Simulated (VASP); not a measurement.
The system is Zn2C.

```xyz
3
Lattice="-0.0104 2.5755 2.5755 2.5755 -0.0104 2.5755 2.5755 2.5755 -0.0104" Properties=species:S:1:pos:R:3 pbc="T T T"
C     0.0000    0.0000    0.0000
Zn    1.2852    1.2852    1.2852
Zn    3.8555    3.8555    3.8555
```

This cell differs from its parent crystal: epitaxial 111 strain +0.3%.

Base run:

- Program: VASP 6.6.1
- Functional: PBE
- Potentials or basis: VASP PAW PBE potentials, release 64 (C, Zn)
- Cutoff: 600 eV
- k mesh: 8 × 8 × 8
- Occupations: fermi-dirac, width 0.02 eV
- Spin: no spin polarisation

Its results: band gap on the k mesh 0.01 eV; pressure 4.3 GPa.

Q: The run is repeated on the same cell with these changes: functional from PBE to r2SCAN; cutoff from 600 eV to 660 eV. What comes out?

A: Band gap on the k mesh 0.10 eV; pressure 0.0 GPa.

Caveats: the structure was generated, so it needn't be the stable form of Zn2C; the cell stands under pressure (at least some runs); the smearing spreads over this small gap (at least some runs); the PAW data sets were made with another functional, which shifts forces and pressure a little (at least some runs).

Wall-clock times with 3 atoms in the input: PBE single point, 53 s; r2SCAN single point, 2.6 min. They ran on one MPI rank of Intel Xeon 8259CL. Launch command: `mpirun -np 1 vasp_std > vasp.out`. This isn't a like-for-like benchmark. The hosts were shared with other jobs.
